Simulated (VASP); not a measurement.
Wanted: the native input for a VASP 6.6.1 run.

- Task: relaxation of cell and atoms
- Functional: r2SCAN
- Potentials or basis: VASP PAW PBE potentials, release 64 (Ga_d, Ge_d)
- Cutoff: 600 eV
- k mesh: 6 × 6 × 6
- Occupations: gaussian, width 0.1 eV
- Spin: no spin polarisation
- Dipole correction: no
- Further INCAR settings: ALGO = Normal; EDIFF = 1e-07; IBRION = 2; EDIFFG = -0.04; NSW = 90; ISIF = 3

The system is GaGe.

```xyz
2
Lattice="3.6684 0.0000 0.0000 0.0000 3.6684 0.0000 0.0000 0.0000 3.6684" Properties=species:S:1:pos:R:3 pbc="T T T"
Ga    0.0000    0.0000    0.0000
Ge    1.8342    1.8342    1.8342
```

The input as run:

POSCAR

```
GaGe
1.0
    3.6684400653      0.0000000000      0.0000000000
    0.0000000000      3.6684400653      0.0000000000
    0.0000000000      0.0000000000      3.6684400653
Ga Ge
1 1
Direct
    0.0000000000      0.0000000000      0.0000000000
    0.5000000000      0.5000000000      0.5000000000
```

INCAR.step1

```
SYSTEM = GaGe
PREC = Accurate ; ENCUT = 600
ISMEAR = 0 ; SIGMA = 0.1
LREAL = .FALSE. ; LASPH = .TRUE.
NELM = 100 ; GGA = PE
ALGO = Normal ; EDIFF = 1E-4
LWAVE = .TRUE. ; LCHARG = .FALSE.
```

INCAR.step2

```
SYSTEM = GaGe
PREC = Accurate ; ENCUT = 600
EDIFF = 1E-7 ; ISMEAR = 0
SIGMA = 0.1 ; LREAL = .FALSE.
LASPH = .TRUE. ; NELM = 100
ALGO = Normal ; ISIF = 3
LWAVE = .FALSE. ; LCHARG = .FALSE.
METAGGA = R2SCAN ; LMIXTAU = .TRUE.
IBRION = 2 ; NSW = 90
EDIFFG = -0.04 ; ISTART = 1
```

KPOINTS

```
Automatic mesh
0
G
  6 6 6
  0 0 0
```

Potentials or basis: VASP PAW PBE potentials, release 64 (Ga_d, Ge_d).

Run with:

```console
$ cat potpaw_PBE.64/Ga_d/POTCAR potpaw_PBE.64/Ge_d/POTCAR > POTCAR
$ cp INCAR.step1 INCAR
$ mpirun -np 1 vasp_std > vasp.out
$ cp INCAR.step2 INCAR
$ mpirun -np 1 vasp_std > vasp.out
```

It gave:

- Relaxed volume: 18.37 Å³/atom
- Relaxed cell: a = 3.324 Å, b = 3.324 Å, c = 3.324 Å, α = 90.00°, β = 90.00°, γ = 90.00°
- Space group after relaxing (to 0.1 Å): Pm-3m (No. 221)
- Energy gained by relaxing: 249.6 meV/atom
- Ionic steps: 3
- Pressure after relaxing: 0.0 GPa

Caveat: the volume moved by over 15 % at a fixed basis, so the end points are rough; the highest band is partly filled, so the run has too few bands; the PAW data sets were made with another functional, which shifts forces and pressure a little.

It took 99 s on 1 thread of Intel(R) Xeon(R) 6975P-C (Granite Rapids) (shared host), peak memory 0.19 GiB.
